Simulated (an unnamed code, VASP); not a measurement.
# Al3B2P5 in VASP and in the unnamed code

```
Al B P
1.0
    -1.79089    8.95444    2.53270
     1.79089   -8.95444    2.53270
     1.79089    8.95444   -2.53270
Al B P
3 2 5
Direct
  0.90000 0.00000 0.90000
  0.50000 0.00000 0.50000
  0.10000 0.00000 0.10000
  0.70000 0.00000 0.70000
  0.30000 0.00000 0.30000
  0.75000 0.75000 0.00000
  0.35000 0.75000 0.60000
  0.95000 0.75000 0.20000
  0.55000 0.75000 0.80000
  0.15000 0.75000 0.40000
```

Alike in both runs: task single point; functional PBE; k mesh 6 × 6 × 6; occupations gaussian, width 0.1 eV; no spin polarisation.

|  | VASP | unnamed code |
| --- | --- | --- |
| version | VASP 6.6.1 | unnamed code |
| potentials or method | VASP PAW PBE potentials, release 64 (Al, B, P) | scalar-relativistic, plane waves, PAW |
| plane-wave cutoff (eV) | 520 | 420 |
| valence electrons in the cell | 40 | 40 |

The unnamed code gave:

```
gap on the k mesh at the Fermi level (eV)                     : 1.24
least direct gap on the mesh (eV)                             : 1.39
pressure (GPa)                                                : 10.4
traceless stress, the component that is largest in VASP (GPa) : -0.09
rms of the force components (eV/Å)                            : 1.382
```

Problem. Estimate VASP's values.

Solution. gap on the k mesh at the Fermi level (eV): 1.23; least direct gap on the mesh (eV): 1.39; pressure (GPa): 10.2; traceless stress, the component that is largest in VASP (GPa): -0.09; rms of the force components (eV/Å): 1.380.

Atom by atom the forces differ by 0.002 eV/Å (rms over components).

Run times:

|  | VASP | unnamed code |
| --- | --- | --- |
| wall time | not given | 5.4 s |
| run on | 1 core | 4 threads |
| processor | Intel Xeon Platinum 8375C (Ice Lake) | Arm Neoverse V2 |
| launch command | `mpirun -np 1 vasp_std > vasp.out` | `dft run input.yaml --threads 4 --pin off --max-ram 8192MiB --backend cpu --events-out ev --progress --plain --runs-dir out` |

Each run was timed once on a host shared with other jobs, which can slow it. A time includes anything else that the run computed. The unnamed code was a development build.
